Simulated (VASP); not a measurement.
# Al6H in VASP: relaxation of the atoms with PBE+D3(BJ)

Aim: the relaxation of the atoms of Al6H with PBE+D3(BJ).

Everything below comes from runs of VASP 6.6.1. Logs are shortened: lines on timing, memory, paths and dates and some standing lists are left out, and cuts for length are marked.

## (1) The cell of the first run

The cell holds a slab with vacuum, 14 atoms: a = 5.632 Å, b = 5.632 Å, c = 23.349 Å, α = 90.00°, β = 90.00°, γ = 120.00°.

## (2) Relaxation of the atoms, PBE+D3(BJ)

Contents of INCAR:

```
  PREC = Accurate
  ENCUT = 450
  EDIFF = 1E-7
  ISMEAR = 0
  SIGMA = 0.1
  LREAL = F
  LASPH = T
  NELM = 120
  ALGO = Normal
  ISIF = 2
  LWAVE = F
  LCHARG = F
  LDIPOL = T
  IDIPOL = 3
  DIPOL = 0.5 0.5 0.470
  GGA = PE
  IVDW = 12
  IBRION = 2
  NSW = 100
  EDIFFG = -0.04
  GGA_COMPAT = F
  NELMIN = 4
  NELMDL = -8
```

Contents of KPOINTS:

```
regular mesh
0
Gamma
  4 4 1
```

Contents of POSCAR:

```
Al6H
1.0
    5.6324246428      0.0000000000      0.0000000000
   -2.8162123214      4.8778228256      0.0000000000
    0.0000000000      0.0000000000     23.3488554632
Al H
12 2
Selective dynamics
Direct
    0.3333333333      0.1666666667      0.3426292142  F F F
    0.3333333333      0.6666666667      0.3426292142  F F F
    0.8333333333      0.1666666667      0.3426292142  F F F
    0.8333333333      0.6666666667      0.3426292142  F F F
    0.6666666667      0.3333333333      0.4411106038  T T T
    0.6666666667      0.8333333333      0.4411106038  T T T
    0.1666666667      0.3333333333      0.4411106038  T T T
    0.1666666667      0.8333333333      0.4411106038  T T T
    0.0000000000      0.5000000000      0.5395919934  T T T
    0.0000000000      0.0000000000      0.5395919934  T T T
    0.5000000000      0.5000000000      0.5395919934  T T T
    0.5000000000      0.0000000000      0.5395919934  T T T
    0.1666666667      0.3333333333      0.6278190160  T T T
    0.1666666667      0.3333333333      0.6599405049  T T T
```

Potentials or basis: VASP PAW PBE potentials, release 64 (Al, H).

On the command line:

```bash
> cat potpaw_PBE.64/Al/POTCAR potpaw_PBE.64/H/POTCAR > POTCAR
> mpirun -np 1 vasp_std > vasp.out
```

OUTCAR:

```text
PREC = Accurate
   ENCUT = 450
   EDIFF = 1E-7
   ISMEAR = 0
   LREAL = F
   LASPH = T
   NELM = 120
   ISIF = 2
   GGA = PE
   IVDW = 12
   IBRION = 2
   NSW = 100
   EDIFFG = -0.04
   NELMIN = 4
   NELMDL = -8
 IVDW          = 12

 ion  position               nearest neighbor table
   1  0.333  0.167  0.343-   7 2.82   3 2.82   3 2.82   2 2.82   2 2.82   4 2.82   4 2.82   5 2.82
                             8 2.82
   2  0.333  0.667  0.343-   8 2.82   4 2.82   4 2.82   3 2.82   1 2.82   1 2.82   3 2.82   6 2.82
                             7 2.82
   3  0.833  0.167  0.343-   5 2.82   1 2.82   1 2.82   2 2.82   4 2.82   4 2.82   2 2.82   7 2.82
                             6 2.82
   4  0.833  0.667  0.343-   6 2.82   2 2.82   2 2.82   1 2.82   3 2.82   3 2.82   1 2.82   8 2.82
                             5 2.82
   5  0.667  0.333  0.441-   3 2.82   9 2.82  12 2.82   7 2.82   7 2.82   8 2.82   6 2.82   6 2.82
                             8 2.82   1 2.82  11 2.82   4 2.82
   6  0.667  0.833  0.441-   4 2.82  10 2.82  11 2.82   8 2.82   8 2.82   5 2.82   5 2.82   7 2.82
                             7 2.82   2 2.82  12 2.82   3 2.82
   7  0.167  0.333  0.441-   1 2.82  11 2.82  10 2.82   5 2.82   5 2.82   8 2.82   8 2.82   6 2.82
                             6 2.82   3 2.82   9 2.82   2 2.82
   8  0.167  0.833  0.441-   2 2.82  12 2.82   9 2.82   6 2.82   6 2.82   7 2.82   7 2.82   5 2.82
                             5 2.82   4 2.82  10 2.82   1 2.82
   9  0.000  0.500  0.540-   5 2.82   8 2.82  11 2.82  11 2.82  12 2.82  10 2.82  10 2.82  12 2.82
                             7 2.82
  10  0.000  0.000  0.540-   6 2.82   7 2.82  12 2.82  12 2.82   9 2.82   9 2.82  11 2.82  11 2.82
                             8 2.82
  11  0.500  0.500  0.540-   7 2.82   6 2.82   9 2.82   9 2.82  12 2.82  12 2.82  10 2.82  10 2.82
                             5 2.82
  12  0.500  0.000  0.540-   8 2.82   5 2.82  10 2.82  10 2.82  11 2.82  11 2.82   9 2.82   9 2.82
                             6 2.82
  13  0.167  0.333  0.628-  14 0.75
  14  0.167  0.333  0.660-  13 0.75

  LATTYP: Found a hexagonal cell.
 ALAT       =     5.6324246428
 C/A-ratio  =     4.1454359257

  Lattice vectors:

 A1 = (   5.6324246428,   0.0000000000,   0.0000000000)
 A2 = (  -2.8162123214,   4.8778228256,   0.0000000000)
 A3 = (   0.0000000000,   0.0000000000,  23.3488554632)

Analysis of symmetry for initial positions (statically):
=====================================================================
 Subroutine PRICEL returns:
 Original cell was already a primitive cell.

 Routine SETGRP: Setting up the symmetry group for a
 hexagonal supercell.

 Subroutine GETGRP returns: Found  6 space group operations
 (whereof  2 operations were pure point group operations)
 out of a pool of 24 trial point group operations.

The static configuration has the point symmetry C_1h.
 The point group associated with its full space group is C_3v.

Analysis of symmetry for dynamics (positions and initial velocities):
=====================================================================
 Subroutine PRICEL returns:
 Original cell was already a primitive cell.

 Routine SETGRP: Setting up the symmetry group for a
 hexagonal supercell.

 Subroutine GETGRP returns: Found  6 space group operations
 (whereof  2 operations were pure point group operations)
 out of a pool of 24 trial point group operations.

The dynamic configuration has the point symmetry C_1h.
 The point group associated with its full space group is C_3v.

Analysis of constrained symmetry for selective dynamics:
=====================================================================
 Subroutine PRICEL returns:
 Original cell was already a primitive cell.

 Routine SETGRP: Setting up the symmetry group for a
 hexagonal supercell.

 Subroutine GETGRP returns: Found  6 space group operations
 (whereof  2 operations were pure point group operations)
 out of a pool of 24 trial point group operations.

The constrained configuration has the point symmetry C_1h.
 The point group associated with its full space group is C_3v.

 Subroutine INISYM returns: Found  6 space group operations
 (whereof  2 operations are pure point group operations),
 and found     1 'primitive' translations

----------------------------------------------------------------------------------------

                                     Primitive cell

[... 65 lines left out ...]
 ===========================================

 Found      4 irreducible k-points:

 Following reciprocal coordinates:
            Coordinates               Weight
  0.000000  0.000000  0.000000      1.000000
  0.250000  0.000000  0.000000      6.000000
  0.500000  0.000000  0.000000      3.000000
  0.250000  0.250000  0.000000      6.000000
   k-points           NKPTS =      4   k-points in BZ     NKDIM =      4   number of bands    NBANDS=     27
   number of dos      NEDOS =    301   number of ions     NIONS =     14
   total plane-waves  NPLWV = 259200
   dimension x,y,z NGX =    40 NGY =   40 NGZ =  162
   dimension x,y,z NGXF=    80 NGYF=   80 NGZF=  324
   ions per type =              12   2
   NGX,Y,Z   is equivalent  to a cutoff of  11.81, 11.81, 11.53 a.u.
   NGXF,Y,Z  is equivalent  to a cutoff of  23.61, 23.61, 23.07 a.u.
 SYSTEM =  unknown system
   PREC   = accura    normal or accurate (medium, high low for compatibility)
   ISTART =      0    job   : 0-new  1-cont  2-samecut
   ICHARG =      2    charge: 1-file 2-atom 10-const
   ISPIN  =      1    spin polarized calculation?
   LNONCOLLINEAR =      F non collinear calculations
   LSORBIT =      F    spin-orbit coupling
   LASPH  =      T    aspherical Exc in radial PAW
   ENCUT  =  450.0 eV  33.07 Ry    5.75 a.u.   9.74  9.74 40.39*2*pi/ulx,y,z
   NELM   =    120;   NELMIN=  4; NELMDL= -8     # of ELM steps
   EDIFF  = 0.1E-06   stopping-criterion for ELM
   LREAL  =      F    real-space projection
   EDIFFG = -.4E-01   stopping-criterion for IOM
   NSW    =    100    number of steps for IOM
   IBRION =      2    ionic relax: 0-MD 1-quasi-New 2-CG
   NFREE  =      1    steps in history (QN), initial steepest desc. (CG)
   ISIF   =      2    stress and relaxation
   ISYM   =      2    0-nonsym 1-usesym 2-fastsym
   POTIM  = 0.5000    time-step for ionic-motion
   TEBEG  =    0.0;   TEEND  =   0.0 temperature during run
   PSTRESS=    0.0 pullay stress
   NELECT =      38.0000    total number of electrons
   NUPDOWN=      -1.0000    fix difference up-down
   EMIN   =  10.00;   EMAX   =-10.00  energy-range for DOS
   EFERMI =   0.00;   METHOD = LEGACY
   ISMEAR =     0;   SIGMA  =   0.10  broadening in eV -4-tet -1-fermi 0-gaus
   EFERMI_NEDOS =   21; number of points for ismear=-14 and -15
   IALGO  =     38    algorithm
   IMIX   =      4    mixing-type and parameters
     AMIX     =   0.40;   BMIX     =  1.00
     AMIX_MAG =   1.60;   BMIX_MAG =  1.00
  volume/ion in A,a.u.               =      45.82       309.21
  Fermi-wavevector in a.u.,A,eV,Ry     =   0.638176  1.205977  5.541223  0.407268
  Thomas-Fermi vector in A             =   1.703429
   LORBIT       =      0    0 simple, 1 ext, 2 COOP (PROOUT), +10 PAW based schemes
   GGA     = PE    functional components
   LHFCALC =     F    Hartree Fock is set to
   AEXX    =    0.0000 exact exchange contribution
   IVDW    =    12    specifies the selected vdW correction
   LEPSILON=     F    determine dielectric tensor
   LRPA    =     F    only Hartree local field effects (RPA)
 conjugate gradient relaxation of ions
 non-spin polarized calculation
 Gauss-broadening in eV      SIGMA  =   0.10
  energy-cutoff  :      450.00
  volume of cell :      641.49
 maximum number of plane-waves:     13930
 NGX is ok and might be reduce to    40

--------------------------------------- Ionic step        1  -------------------------------------------

 number of electron      38.0000000 magnetization

 Free energy of the ion-electron system (eV)
  ---------------------------------------------------
  ext. energy  EPLUGINS =         0.00000000
  ---------------------------------------------------
  free energy    TOTEN  =       -48.96305728 eV

  energy without entropy =      -48.94087364  energy(sigma->0) =      -48.95196546

------------------------ aborting loop because EDIFF is reached ----------------------------------------

 Edisp (eV)   -2.93787

 E8    (eV) :    -1.3588
[... 141 lines left out ...]
  FREE ENERGIE OF THE ION-ELECTRON SYSTEM (eV)
  ---------------------------------------------------
  free  energy   TOTEN  =       -51.9079467318 eV

  energy  without entropy=      -51.8861228927  energy(sigma->0) =      -51.89703481

 vacuum level on the upper side and lower side of the slab       (xc-potential included)        -0.027         0.011

[... ionic steps 4 to 24 ...]

--------------------------------------- Ionic step       25  -------------------------------------------

 number of electron      38.0000000 magnetization

------------------------ aborting loop because EDIFF is reached ----------------------------------------
[... 93 lines left out ...]
  FREE ENERGIE OF THE ION-ELECTRON SYSTEM (eV)
  ---------------------------------------------------
  free  energy   TOTEN  =       -52.0407318181 eV

  energy  without entropy=      -52.0191865265  energy(sigma->0) =      -52.02995917

 dipolmoment           0.000000      0.000000      0.000080 electrons x Angstroem

--------------------------------------- Ionic step       27  -------------------------------------------

 number of electron      38.0000000 magnetization

 dipolmoment           0.000000      0.000000     -0.001337 electrons x Angstroem

 Free energy of the ion-electron system (eV)
  ---------------------------------------------------
  ext. energy  EPLUGINS =         0.00000000
  ---------------------------------------------------
  free energy    TOTEN  =       -49.13010974 eV

  energy without entropy =      -49.10884636  energy(sigma->0) =      -49.11947805

 E-fermi :  -0.1250     XC(G=0):  -4.0456

 val. band max:       -0.2866674534   @ k =   0.5000   0.0000   0.0000
 cond. band min:      -0.0968054043   @ k =   0.2500   0.0000   0.0000
 fundamental gap:      0.1898620490
 Fermi energy:        -0.1250008746

 k-point     1 :       0.0000    0.0000    0.0000
  band No.  band energies     occupation
      1     -10.9403      2.00000
      2      -9.2611      2.00000
      3      -6.8321      2.00000
      4      -6.3419      2.00000
      5      -4.9202      2.00000
      6      -4.9168      2.00000
[... 109 lines left out ...]
     26       2.1625      0.00000
     27       2.7267      0.00000

------------------------ aborting loop because EDIFF is reached ----------------------------------------

 vacuum level on the upper side and lower side of the slab       (xc-potential included)        -0.018        -0.012

 Edisp (eV)   -2.91120

 E8    (eV) :    -1.3502

  FORCE on cell =-STRESS in cart. coord.  units (eV):
  Direction    XX          YY          ZZ          XY          YZ          ZX
  --------------------------------------------------------------------------------------
  -------------------------------------------------------------------------------------
  Total      -2.22914    -2.22914    -0.16157    -0.00000    -0.00000     0.00000
  in kB      -5.56752    -5.56752    -0.40354    -0.00000    -0.00000     0.00000
  external pressure =       -3.85 kB  Pullay stress =        0.00 kB
[... 29 lines left out ...]
  FREE ENERGIE OF THE ION-ELECTRON SYSTEM (eV)
  ---------------------------------------------------
  free  energy   TOTEN  =       -52.0413133628 eV

  energy  without entropy=      -52.0200499816  energy(sigma->0) =      -52.03068167

 reached required accuracy - stopping structural energy minimisation

 vacuum level on the upper side and lower side of the slab         3.710         3.714
```

Run time: 51 min. Hardware: 1 thread of Oxide Virtual Turin-like, shared host; peak memory 0.59 GiB.

Results:

```yaml
Free_energy: -52.0413 eV
Energy_gained_by_relaxing: 10.0 meV/atom
Ionic_steps: 27
Band_gap_on_the_k_mesh: zero (bands 19 and 20 overlap by 0.70 eV)
Dispersion_energy_per_atom: -0.208 eV
```

Step by step:
| step | energy change (eV) | largest force on free atoms (eV/Å) | pressure (GPa) |
| --- | --- | --- | --- |
| 1 | 0.0000 | 0.5938 | -0.30 |
| 2 | -0.0050 | 0.8202 | -0.34 |
| 3 | -0.0070 | 0.5192 | -0.33 |
| 4 | -0.0181 | 0.4551 | -0.30 |
| 5 | -0.0382 | 0.2553 | -0.21 |
| 6 | -0.0192 | 0.4819 | -0.01 |
| 7 | -0.0409 | 0.2142 | -0.16 |
| 8 | -0.0558 | 0.2003 | -0.15 |
| 9 | -0.0716 | 0.2695 | -0.10 |
| 10 | -0.0750 | 0.7500 | -0.17 |
| 11 | -0.0769 | 0.4692 | -0.14 |
| 12 | -0.0831 | 0.3995 | -0.15 |
| 13 | -0.0947 | 0.1899 | -0.17 |
| 14 | -0.0867 | 0.4588 | -0.18 |
| 15 | -0.0966 | 0.2747 | -0.18 |
| 16 | -0.1024 | 0.2547 | -0.19 |
| 17 | -0.1166 | 0.1952 | -0.22 |
| 18 | -0.1304 | 0.1674 | -0.27 |
| 19 | -0.1309 | 0.2043 | -0.28 |
| 20 | -0.1352 | 0.1513 | -0.32 |
| 21 | -0.1359 | 0.2403 | -0.35 |
| 22 | -0.1374 | 0.0958 | -0.35 |
| 23 | -0.1374 | 0.0979 | -0.35 |
| 24 | -0.1382 | 0.0873 | -0.35 |
| 25 | -0.1399 | 0.0557 | -0.37 |
| 26 | -0.1398 | 0.0631 | -0.40 |
| 27 | -0.1404 | 0.0342 | -0.38 |

Final structure:
```
Al H
1.0
     5.63242    0.00000    0.00000
    -2.81621    4.87782    0.00000
     0.00000    0.00000   23.34886
Al H
12 2
Direct
  0.33333 0.16667 0.34263
  0.33333 0.66667 0.34263
  0.83333 0.16667 0.34263
  0.83333 0.66667 0.34263
  0.66645 0.33290 0.44086
  0.66645 0.83355 0.44086
  0.16667 0.33333 0.44108
  0.16710 0.83355 0.44086
  0.99958 0.50042 0.53922
  0.99958 0.99917 0.53922
  0.50083 0.50042 0.53922
  0.50000 0.00000 0.53962
  0.16667 0.33333 0.65652
  0.16667 0.33333 0.68884
```

The gap in the log of VASP goes by the Fermi energy; the results here count the filled bands.